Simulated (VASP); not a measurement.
Set up this calculation in VASP 6.6.1, as the native input.

| Property | Result |
| --- | --- |
| Task | single point |
| Functional | PBE |
| Potentials or basis | VASP PAW PBE potentials, release 64 (Al, Sc_sv) |
| Cutoff | 400 eV |
| k mesh | 9 × 9 × 1 |
| Occupations | methfessel-paxton, width 0.1 eV |
| Spin | no spin polarisation |
| Dipole correction | yes |
| Further INCAR settings | ALGO = Normal; EDIFF = 1e-06; NBANDS = 40; NELMDL = -8 |

The structure of ScAl14 lies in POSCAR:

```
ScAl14
1.0
    4.2859434196      2.4744905870      0.0000000000
   -4.2859434196      2.4744905870      0.0000000000
    0.0000000000      0.0000000000     21.3318960797
Al Sc
14 1
Direct
    0.0021447975      0.0000000000      0.2800306917
    0.3333333333      0.6688114642      0.2800306917
    0.6645218692      0.3311885358      0.2800306917
    0.3333333333      1.0000000000      0.3906826410
    0.6666666667      0.6666666667      0.3918065093
    0.0000000000      0.3333333333      0.3918065093
    0.6672546289      1.0000000000      0.5004463066
   -0.0005879622      0.6660787044      0.5004463066
    0.3333333333      0.3339212956      0.5004463066
    0.0044621336      0.0000000000      0.6088919628
    0.3333333333      0.6711288003      0.6088919628
    0.6622045330      0.3288711997      0.6088919628
    0.6666666667      0.6666666667      0.7147407864
    0.0000000000      0.3333333333      0.7147407864
    0.3333333333      1.0000000000      0.7281017482
```

The input as run:

INCAR

```
SYSTEM = ScAl14
PREC = Accurate
ENCUT = 400
EDIFF = 1E-6
ISMEAR = 1
SIGMA = 0.1
LREAL = .False.
LASPH = .True.
NELM = 120
ALGO = Normal
ISIF = 2
LWAVE = .False.
LCHARG = .False.
LDIPOL = .True.
IDIPOL = 3
DIPOL = 0.5 0.5 0.500
GGA = PE
NBANDS = 40
GGA_COMPAT = .False.
NELMDL = -8
```

KPOINTS

```
Automatic mesh
0
Gamma
  9 9 1
  0 0 0
```

Potentials or basis: VASP PAW PBE potentials, release 64 (Al, Sc_sv).

Run with:

```bash
$ cat potpaw_PBE.64/Al/POTCAR potpaw_PBE.64/Sc_sv/POTCAR > POTCAR
$ mpirun -np 1 vasp_std > vasp.out
```

It gave:

The largest force is 0.013 eV/Å. The band gap on the k mesh is zero (an odd number of electrons rules out a gap without spin polarisation).

It took 5.2 min on 1 thread of Intel Xeon 8481C, with other jobs on the host, peak memory 0.43 GiB.
